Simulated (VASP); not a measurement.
Wanted: the native input for a VASP 6.6.1 run.

| Item | Value |
| --- | --- |
| Task | single point |
| Functional | PBEsol |
| Potentials or basis | VASP PAW PBE potentials, release 64 (Cd, H, O) |
| Cutoff | 520 eV |
| k mesh | 12 × 12 × 8 |
| Occupations | gaussian, width 0.05 eV |
| Spin | no spin polarisation |
| Dipole correction | no |
| Further INCAR settings | ALGO = Normal; EDIFF = 1e-06; NBANDS = 21 |

The structure of CdH2O2 lies in POSCAR:

```
CdH2O2
1.0
    3.5636898397      0.0000000000      0.0000000000
   -1.7818449199      3.0862459324      0.0000000000
    0.0000000000      0.0000000000      4.5183260645
Cd H O
1 2 2
Direct
    0.0000000000      0.0000000000      0.0000000000
    0.6666666667      0.3333333333      0.5509607200
    0.3333333333      0.6666666667      0.4490392800
    0.6666666667      0.3333333333      0.7593720000
    0.3333333333      0.6666666667      0.2406280000
```

This cell differs from its parent crystal: ratio of the length along z to the lengths across it x 0.96, volume and fractional coordinates fixed.

The input as run:

INCAR

```
SYSTEM = CdH2O2
PREC     = Accurate       ! precision mode
ENCUT    = 520            ! plane-wave cutoff, eV
EDIFF    = 1E-6           ! SCF threshold, eV
ISMEAR   = 0              ! smearing method
SIGMA    = 0.05           ! smearing width, eV
LREAL    = .FALSE.        ! projectors in reciprocal space
LASPH    = .TRUE.         ! aspherical terms in the spheres
NELM     = 100            ! most SCF steps
ALGO     = Normal         ! electronic algorithm
ISIF     = 2              ! what is computed and relaxed
LWAVE    = .FALSE.        ! write WAVECAR
LCHARG   = .FALSE.        ! write CHGCAR
GGA      = PS             ! functional
NBANDS   = 21             ! bands
```

KPOINTS

```
Automatic mesh
0
G
  12 12 8
  0 0 0
```

Potentials or basis: VASP PAW PBE potentials, release 64 (Cd, H, O).

Launch:

```console
$ cat potpaw_PBE.64/Cd/POTCAR potpaw_PBE.64/H/POTCAR potpaw_PBE.64/O/POTCAR > POTCAR
$ mpirun -np 1 vasp_std > vasp.out
```

It gave:

* Pressure: 2.3 GPa
* Largest force: 2.144 eV/Å
* Band gap on the k mesh: 1.62 eV (least direct gap 2.03 eV)

Caveat: the stress differs along the axes, from -3 to 12 GPa; the PAW data sets were made with another functional, which shifts forces and pressure a little.

Run time: 58 s on 1 thread of Intel(R) Xeon(R) 6975P-C (Granite Rapids), with other jobs on the host, peak memory 0.27 GiB.
